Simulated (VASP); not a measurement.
A run of VASP 6.6.1 is set up as follows.

File INCAR:

```
PREC = Accurate
ENCUT = 600
EDIFF = 1E-6
ISMEAR = 0
SIGMA = 0.1
LREAL = F
LASPH = T
NELM = 200
ALGO = Normal
ISIF = 2
LWAVE = F
LCHARG = F
ISPIN = 2
MAGMOM = 7 7
LORBIT = 11
LMAXMIX = 6
GGA = PS
NBANDS = 29
GGA_COMPAT = F
```

Contents of KPOINTS:

```
regular mesh
0
Gamma
  6 6 4
```

Contents of POSCAR:

```
Gd
1.0
    3.6360000000      0.0000000000      0.0000000000
   -1.8180000000      3.1488683680      0.0000000000
    0.0000000000      0.0000000000      5.7826000000
Gd
2
Direct
    0.3333333330      0.6666666670      0.2500000000
    0.6666666670      0.3333333330      0.7500000000
```

Potentials or basis: VASP PAW PBE potentials, release 64 (Gd).

Command:

```bash
$ cat potpaw_PBE.64/Gd/POTCAR > POTCAR
$ mpirun -np 1 vasp_std > vasp.out
```

Question: Predict the pressure.

Answer: -2.2 GPa.

Question: Estimate the site moments.

Answer: Gd +7.02 μB.

Stress tensor (GPa, compression positive):
```
-2.21  0.00  0.00
 0.00 -2.21  0.00
 0.00  0.00 -2.04
```

Caveat: the PAW data sets were made with another functional, which shifts forces and pressure a little. The state reached can hang on the start; a lower one may exist.

Run time: the PBEsol single point behind this (2 atoms in its input) took 4.3 min of wall time on one MPI rank of Intel Xeon 8481C. The host was shared, so the time is rough.
